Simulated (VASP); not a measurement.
Set up this calculation in VASP 6.6.1, as the native input.

```
Task                   : single point
Functional             : r2SCAN
Potentials or basis    : VASP PAW PBE potentials, release 64 (Bi_d, Fe, O)
Cutoff                 : 660 eV
k mesh                 : 4 × 4 × 4
Occupations            : methfessel-paxton, width 0.0232 eV
Spin                   : no spin polarisation
Dipole correction      : no
Further INCAR settings : ALGO = Normal; EDIFF = 1e-06; NBANDS = 52
```

FeBiO3:

```
Bi Fe O
1.0
     2.79110    1.61145    4.63295
    -2.79110    1.61145    4.63295
     0.00000   -3.22290    4.63295
Bi Fe O
2 2 6
Direct
  0.00000 0.00000 0.00000
  0.50000 0.50000 0.50000
  0.22153 0.22153 0.22153
  0.72153 0.72153 0.72153
  0.40139 0.52219 0.93599
  0.93599 0.40139 0.52219
  0.52219 0.93599 0.40139
  0.43599 0.02219 0.90139
  0.02219 0.90139 0.43599
  0.90139 0.43599 0.02219
```

These files were run (other wordings do the same):

POSCAR

```
FeBiO3
1.0
    2.7911016200      1.6114477500      4.6329484100
   -2.7911016200      1.6114477500      4.6329484100
    0.0000000000     -3.2228955000      4.6329484100
Bi Fe O
2 2 6
Direct
    0.0000000000      0.0000000000      0.0000000000
    0.5000000000      0.5000000000      0.5000000000
    0.2215300000      0.2215300000      0.2215300000
    0.7215300000      0.7215300000      0.7215300000
    0.4013900000      0.5221900000      0.9359900000
    0.9359900000      0.4013900000      0.5221900000
    0.5221900000      0.9359900000      0.4013900000
    0.4359900000      0.0221900000      0.9013900000
    0.0221900000      0.9013900000      0.4359900000
    0.9013900000      0.4359900000      0.0221900000
```

INCAR.step1

```
SYSTEM = FeBiO3
ALGO     = Normal         ! electronic algorithm
EDIFF    = 1E-5           ! SCF threshold, eV
ENCUT    = 660            ! plane-wave cutoff, eV
GGA      = PE             ! functional
GGA_COMPAT= .FALSE.      
ISMEAR   = 1              ! smearing method
LASPH    = .TRUE.         ! aspherical terms in the spheres
LCHARG   = .FALSE.        ! write CHGCAR
LREAL    = .FALSE.        ! projectors in reciprocal space
LWAVE    = .TRUE.         ! write WAVECAR
NBANDS   = 52             ! bands
NELM     = 120            ! most SCF steps
PREC     = Accurate       ! precision mode
SIGMA    = 0.0232         ! smearing width, eV
```

INCAR.step2

```
SYSTEM = FeBiO3
ALGO     = Normal         ! electronic algorithm
EDIFF    = 1E-6           ! SCF threshold, eV
ENCUT    = 660            ! plane-wave cutoff, eV
GGA_COMPAT= .FALSE.      
ISIF     = 2              ! what is computed and relaxed
ISMEAR   = 1              ! smearing method
ISTART   = 1            
LASPH    = .TRUE.         ! aspherical terms in the spheres
LCHARG   = .TRUE.         ! write CHGCAR
LELF     = .TRUE.         ! ELF
LMIXTAU  = .TRUE.       
LREAL    = .FALSE.        ! projectors in reciprocal space
LVHAR    = .TRUE.       
LWAVE    = .FALSE.        ! write WAVECAR
METAGGA  = R2SCAN         ! meta-GGA
NBANDS   = 52             ! bands
NELM     = 120            ! most SCF steps
PREC     = Accurate       ! precision mode
SIGMA    = 0.0232         ! smearing width, eV
```

KPOINTS

```
k-points
0
G
  4 4 4
  0 0 0
```

Potentials or basis: VASP PAW PBE potentials, release 64 (Bi_d, Fe, O).

Command:

```console
$ cat potpaw_PBE.64/Bi_d/POTCAR potpaw_PBE.64/Fe/POTCAR potpaw_PBE.64/O/POTCAR > POTCAR
$ cp INCAR.step1 INCAR
$ mpirun -np 1 vasp_std > vasp.out
$ cp INCAR.step2 INCAR
$ mpirun -np 1 vasp_std > vasp.out
```

It gave:

```json
{
 "Pressure": "-13.8 GPa",
 "Largest force": "0.804 eV/Å",
 "Band gap on the k mesh": "zero (bands 41 and 42 overlap by 0.23 eV)"
}
```

Caveat: the cell stands under tension; the PAW data sets were made with another functional, which shifts forces and pressure a little; spin-orbit coupling is left out, which moves the levels of the heavy elements; the run has no spin polarisation; semilocal functionals often make such compounds metallic where correlation or magnetic order opens a gap, which also shifts bond lengths.

Run time: 13 min on 1 thread of Oxide Virtual Turin-like Processor, with other jobs on the host, peak memory 0.39 GiB.
